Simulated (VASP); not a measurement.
The system is CuO.

```
Cu O
1.0
     2.34160   -1.71440    0.00000
     2.34160    1.71440    0.00000
    -0.82974    0.00000    5.06215
Cu O
2 2
Cartesian
  1.1708 0.8572 0.0000
  0.7559 -0.8572 2.5311
  2.1342 -0.2465 1.2655
  1.7193 0.2465 3.7966
```

Base run:

```yaml
Program: VASP 6.6.1
Functional: PBE
Potentials_or_basis: VASP PAW PBE potentials, release 64 (Cu, O)
Cutoff: 520 eV
k_mesh: 8 × 8 × 5
Occupations: fermi-dirac, width 0.1 eV
Spin: collinear spin
Starting_moments: "[1.0, 1.0, 0.0, 0.0] μB"
Hubbard_terms: Cu d U = 6.1 eV
```

Its results: band gap on the k mesh 0.69 eV (least direct gap 0.74 eV); pressure 3.9 GPa; net moment 2.00 μB per cell; largest force 0.127 eV/Å.

**Question.** The run is repeated on the same cell with these changes: further incar settings from ALGO = Normal; EDIFF = 1e-06; NBANDS = 29 to ALGO = Normal; EDIFF = 1e-07; NBANDS = 29; moments at the start from [1.0, 1.0, 0.0, 0.0] to [0.1, 0.1, 0.0, 0.0]. What comes out?

**Answer.** Band gap on the k mesh zero (filled and empty bands overlap); pressure 2.3 GPa; net moment 0.00 μB per cell; largest force 0.051 eV/Å.

Caveats: the cell stands under pressure (at least some runs); semilocal functionals underestimate gaps, and a narrow one can read as zero (at least some runs).

A k mesh can miss the band edges.

Of two timed runs behind this (PBE+U single point; inputs of 4 atoms), the shorter took 2.1 min of wall time and the longer 2.8 min, on one MPI rank of virtual AMD Turin. Launch command: `mpirun -np 1 vasp_std > vasp.out`. The hosts were shared with other jobs, which can slow a run.
